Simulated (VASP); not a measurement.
# Si3O in VASP: single point with PBEsol

Aim: the single point of Si3O with PBEsol.

Program: VASP 6.6.1. These are calculated values, not measurements. Logs are shortened: lines on timing, memory, paths and dates and some standing lists are left out, and cuts for length are marked.

### 1 The cell of the first run

The cell holds a slab with vacuum, 8 atoms: a = 3.825 Å, b = 3.825 Å, c = 26.771 Å, α = 90.00°, β = 90.00°, γ = 120.00°.

### 2 Single point, PBEsol, collinear spin

Contents of INCAR:

```
SYSTEM = Si3O
ALGO = Normal ; DIPOL = 0.5 0.5 0.495
EDIFF = 1E-6 ; ENCUT = 520
GGA = PS ; IDIPOL = 3
ISIF = 2 ; ISMEAR = 0
ISPIN = 2 ; KPAR = 4
LASPH = .True. ; LCHARG = .False.
LDIPOL = .True. ; LORBIT = 11
LREAL = .False. ; LWAVE = .False.
MAGMOM = 0 0 0 0 0 0 2 0 ; NBANDS = 32
NELM = 150 ; PREC = Accurate
SIGMA = 0.05
```

Contents of KPOINTS:

```
k-points
0
Gamma
  9 9 1
  0 0 0
```

Contents of POSCAR:

```
Si3O
1.0
    3.8248883485      0.0000000000      0.0000000000
   -1.9124441742      3.3124504764      0.0000000000
    0.0000000000      0.0000000000     26.7711317360
Si O
6 2
Direct
    0.6666666667      0.3333333333      0.3175061885
    0.3333333333      0.6666666667      0.3472707444
    0.3333333333      0.6666666667      0.4356241103
    0.6664454515      0.3335086170      0.4650732156
    0.6319396056      0.3670318948      0.5556582020
    0.3010139166      0.6977743559      0.5773956126
    0.3921542350      0.6047264332      0.6369179577
    0.6034843200      0.3937150702      0.6268138427
```

Potentials or basis: VASP PAW PBE potentials, release 64 (Si, O).

Run with:

```bash
> cat potpaw_PBE.64/Si/POTCAR potpaw_PBE.64/O/POTCAR > POTCAR
> mpirun -np 4 vasp_std > vasp.out
```

OUTCAR:

```text
SYSTEM = Si3O
   EDIFF = 1E-6
   ENCUT = 520
   GGA = PS
   ISIF = 2
   ISMEAR = 0
   ISPIN = 2
   LASPH = .True.
   LORBIT = 11
   LREAL = .False.
   NELM = 150
   PREC = Accurate

 ion  position               nearest neighbor table
   1  0.667  0.333  0.318-   2 2.35   2 2.35   2 2.35
   2  0.333  0.667  0.347-   1 2.35   1 2.35   1 2.35   3 2.37
   3  0.333  0.667  0.436-   4 2.34   4 2.35   4 2.35   2 2.37
   4  0.666  0.334  0.465-   3 2.34   3 2.35   3 2.35   5 2.44
   5  0.632  0.367  0.556-   8 1.91   6 2.27   6 2.29   6 2.29   4 2.44
   6  0.301  0.698  0.577-   7 1.71   5 2.27   5 2.29   5 2.29   8 2.41
   7  0.392  0.605  0.637-   8 1.42   6 1.71
   8  0.603  0.394  0.627-   7 1.42   5 1.91   6 2.41

  LATTYP: Found a hexagonal cell.
 ALAT       =     3.8248883485
 C/A-ratio  =     6.9991929951

  Lattice vectors:

 A1 = (   3.8248883485,   0.0000000000,   0.0000000000)
 A2 = (  -1.9124441742,   3.3124504764,   0.0000000000)
 A3 = (   0.0000000000,   0.0000000000,  26.7711317360)

Analysis of symmetry for initial positions (statically):
=====================================================================
 Subroutine PRICEL returns:
 Original cell was already a primitive cell.

 Routine SETGRP: Setting up the symmetry group for a
 hexagonal supercell.

 Subroutine GETGRP returns: Found  1 space group operations
 (whereof  1 operations were pure point group operations)
 out of a pool of 24 trial point group operations.

The static configuration has the point symmetry C_1 .

Analysis of symmetry for dynamics (positions and initial velocities):
=====================================================================
 Subroutine PRICEL returns:
 Original cell was already a primitive cell.

 Routine SETGRP: Setting up the symmetry group for a
 hexagonal supercell.

 Subroutine GETGRP returns: Found  1 space group operations
 (whereof  1 operations were pure point group operations)
 out of a pool of 24 trial point group operations.

The dynamic configuration has the point symmetry C_1 .

Analysis of structural, dynamic, and magnetic symmetry:
=====================================================================
 Subroutine PRICEL returns:
 Original cell was already a primitive cell.

 Routine SETGRP: Setting up the symmetry group for a
 hexagonal supercell.

[... 164 lines left out ...]
  ext. energy  EPLUGINS =         0.00000000
  ---------------------------------------------------
  free energy    TOTEN  =       -43.80344959 eV

  energy without entropy =      -43.79929956  energy(sigma->0) =      -43.80137458

 E-fermi :  -1.6198     XC(G=0):  -4.3110

 val. band max:       -1.6278500928   @ k =  -0.4444   0.2222   0.0000
 cond. band min:      -1.6101596212   @ k =  -0.4444   0.4444   0.0000
 fundamental gap:      0.0176904715
 Fermi energy:        -1.6197966326

 spin component 1

 k-point     1 :       0.0000    0.0000    0.0000
  band No.  band energies     occupation
      1     -24.7227      1.00000
      2     -17.0759      1.00000
      3     -13.3010      1.00000
      4     -12.6918      1.00000
      5     -11.7032      1.00000
      6      -9.1887      1.00000
[... 781 lines left out ...]
     29       4.8640      0.00000
     30       5.1636      0.00000

 [... further k-points ...]

 spin component 2

 k-point     1 :       0.0000    0.0000    0.0000
  band No.  band energies     occupation
      1     -24.6092      1.00000
      2     -16.9299      1.00000
      3     -13.3034      1.00000
      4     -12.7201      1.00000
      5     -11.7684      1.00000
      6      -9.1393      1.00000
[... 781 lines left out ...]
     29       4.7400      0.00000
     30       5.0769      0.00000

 [... further k-points ...]

 [bands above 30 left out]

------------------------ aborting loop because EDIFF is reached ----------------------------------------

 vacuum level on the upper side and lower side of the slab       (xc-potential included)         1.208        -1.388

  FORCE on cell =-STRESS in cart. coord.  units (eV):
  Direction    XX          YY          ZZ          XY          YZ          ZX
  --------------------------------------------------------------------------------------
  -------------------------------------------------------------------------------------
  Total        4.3344886      2.7535830      0.3237986     -1.3570204      0.0256113     -0.0391688
  in kB       20.4745121     13.0069018      1.5295040     -6.4100598      0.1209783     -0.1850190
  external PRESSURE =      11.6703059 kB  Pullay stress =       0.0000000 kB

 VOLUME and BASIS-vectors are now :
 -----------------------------------------------------------------------------
  energy-cutoff  :      520.00
  volume of cell :      339.18
      direct lattice vectors                 reciprocal lattice vectors
     3.824888349  0.000000000  0.000000000     0.261445540  0.150945653  0.000000000
    -1.912444174  3.312450476  0.000000000     0.000000000  0.301891306  0.000000000
     0.000000000  0.000000000 26.771131736     0.000000000  0.000000000  0.037353669

 POSITION                                       TOTAL-FORCE (eV/Angst)
 -----------------------------------------------------------------------------------
      1.91244      1.10415      8.50000         0.016854     -0.010254      0.548933
     -0.00000      2.20830      9.29683        -0.021121      0.012714     -0.785041
     -0.00000      2.20830     11.66215         0.003080     -0.002904      0.232730
      1.91126      1.10473     12.45054         0.001854     -0.001485      0.010444
      1.71517      1.21577     14.87560         0.018839     -0.010730     -0.059128
     -0.18311      2.31134     15.45753        -0.046172      0.028643     -0.096433
      0.34344      2.00313     17.05101        -0.213209      0.124644      0.162594
      1.55530      1.30416     16.78052         0.239876     -0.140628     -0.014097
 -----------------------------------------------------------------------------------
    total drift:                                0.000532      0.000377     -0.001270

  FREE ENERGIE OF THE ION-ELECTRON SYSTEM (eV)
  ---------------------------------------------------
  free  energy   TOTEN  =       -43.8034495894 eV

  energy  without entropy=      -43.7992995646  energy(sigma->0) =      -43.80137458

 vacuum level on the upper side and lower side of the slab         5.624         2.988

 total charge

# of ion       s       p       d       tot
------------------------------------------
    1        0.801   0.844   0.000   1.645
    2        0.761   0.916   0.000   1.677
    3        0.768   0.911   0.000   1.679
    4        0.773   0.908   0.000   1.681
    5        0.753   0.940   0.000   1.693
    6        0.774   0.927   0.000   1.701
    7        1.595   3.343   0.000   4.938
    8        1.606   3.271   0.000   4.877
--------------------------------------------------
tot          7.831  12.060   0.000  19.891

 magnetization (x)

# of ion       s       p       d       tot
------------------------------------------
    1       -0.024  -0.114   0.000  -0.137
    2       -0.002  -0.006   0.000  -0.008
    3       -0.005  -0.015   0.000  -0.020
    4        0.002   0.006   0.000   0.008
    5        0.004   0.013   0.000   0.017
    6       -0.002   0.016   0.000   0.014
    7        0.001   0.052   0.000   0.053
    8        0.001   0.098   0.000   0.099
--------------------------------------------------
tot         -0.024   0.051   0.000   0.026
```

stdout:

```text
POSCAR found type information on POSCAR SiO
 POSCAR found :  2 types and       8 ions
 scaLAPACK will be used
 -----------------------------------------------------------------------------
|                                                                             |
|                                                                             |
|     You enforced a specific xc type in the INCAR file but a different       |
|     I HOPE YOU KNOW WHAT YOU ARE DOING!                                     |
|                                                                             |
 -----------------------------------------------------------------------------

 LDA part: xc-table for (Slater+PW92), standard interpolation
 POSCAR, INCAR and KPOINTS ok, starting setup
 FFT: planning ... GRIDC
 FFT: planning ... GRID_SOFT
 FFT: planning ... GRID
 WAVECAR not read
 entering main loop
```

It took 9.5 min on 4 MPI ranks of Intel Xeon Platinum 8488C (Sapphire Rapids), shared host; peak memory 0.92 GiB.

What came out:

| Item | Value |
| --- | --- |
| Free energy | -43.8034 eV |
| Largest force | 0.785 eV/Å |
| Net moment | -0.22 μB per cell |
| Site moments | Si -0.14, -0.01, -0.02, +0.01, +0.02 (each value once); O +0.05, +0.10 μB |
| Valence electrons inside the program's atomic spheres | Si 1.65, 1.68, 1.69, 1.70 (each value once); O 4.94, 4.88 |

Forces on the atoms (eV/Å):
```
Si   0.017 -0.010  0.549
Si  -0.021  0.013 -0.785
Si   0.003 -0.003  0.233
Si   0.002 -0.001  0.010
Si   0.019 -0.011 -0.059
Si  -0.046  0.029 -0.096
O   -0.213  0.125  0.163
O    0.240 -0.141 -0.014
```

Caveat: the PAW data sets were made with another functional, which shifts forces and pressure a little.
